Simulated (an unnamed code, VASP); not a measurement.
# Two plane-wave programs on C

Contents of INCAR:

```
PREC = Accurate ; ENCUT = 910
EDIFF = 1E-6 ; ISMEAR = 0
SIGMA = 0.05 ; LREAL = F
LASPH = T ; NELM = 120
ALGO = Normal ; ISIF = 2
LWAVE = F ; LCHARG = F
NBANDS = 11 ; GGA_COMPAT = F
```

File KPOINTS:

```
regular mesh
0
Gamma
  12 12 12
```

POSCAR

```
C
1.0
    0.0000000000      1.6685633040      1.8824731196
    1.6685633040      0.0000000000      1.8824731196
    1.6685633040      1.6685633040      0.0000000000
C
2
Direct
    0.5000000000      0.5000000000      0.5000000000
    0.7500000000      0.7500000000      0.7500000000
```

Input for the unnamed code:

```yaml
crystal:
  lattice:
    - [0.0, 1.668563304, 1.8824731196]
    - [1.668563304, 0.0, 1.8824731196]
    - [1.668563304, 1.668563304, 0.0]
  atoms:
    - { symbol: C, position: [0.5, 0.5, 0.5] }
    - { symbol: C, position: [0.75, 0.75, 0.75] }
basis:
  ecutwfc: 520.0
kpoints:
  mp_grid: { grid: [12, 12, 12] }
hamiltonian:
  xc: lda
  pseudopotentials: { kind: paw, paw: { folder: soft_1 } }
scf:
  occupations: { method: gaussian, width: 0.05 }
output:
  forces: true
  stress: true
  eigenvalues: true
```

Alike in both runs: task single point; functional LDA; k mesh 12 × 12 × 12; occupations gaussian, width 0.05 eV; no spin polarisation.

```csv
,VASP,unnamed code
version,VASP 6.6.1,unnamed code
potentials or method,"VASP PAW LDA potentials, release 64 (C_h), cutoff 910 eV","scalar-relativistic, plane waves, PAW"
valence electrons in the cell,8,8
```

VASP gave:

```
gap on the k mesh at the Fermi level (eV) : 2.74
least direct gap on the mesh (eV)         : 4.68
```

Q: What did the unnamed code give for the same quantities?

A: gap on the k mesh at the Fermi level (eV): 2.75; least direct gap on the mesh (eV): 4.67.

LDA's correlation is that of Perdew and Zunger in VASP and of Perdew and Wang (1992) in the unnamed code.

Noted on VASP's run: the cutoff is short for stress, so the pressure is rough.

Run times:

|  | unnamed code | VASP |
| --- | --- | --- |
| wall time | 1.1 s | not given |
| run on | 1 thread | 1 core |
| processor | Arm Neoverse V2 | Intel Xeon 6975P-C (Granite Rapids) |
| launch command | `dft run input.yaml --threads 1 --pin off --max-ram 2048MiB --backend cpu --events-out ev --progress --plain --runs-dir out` | `mpirun -np 1 vasp_std > vasp.out` |

Each run was timed once on a host shared with other jobs, which can slow it. A time includes anything else that the run computed. The unnamed code was a development build.
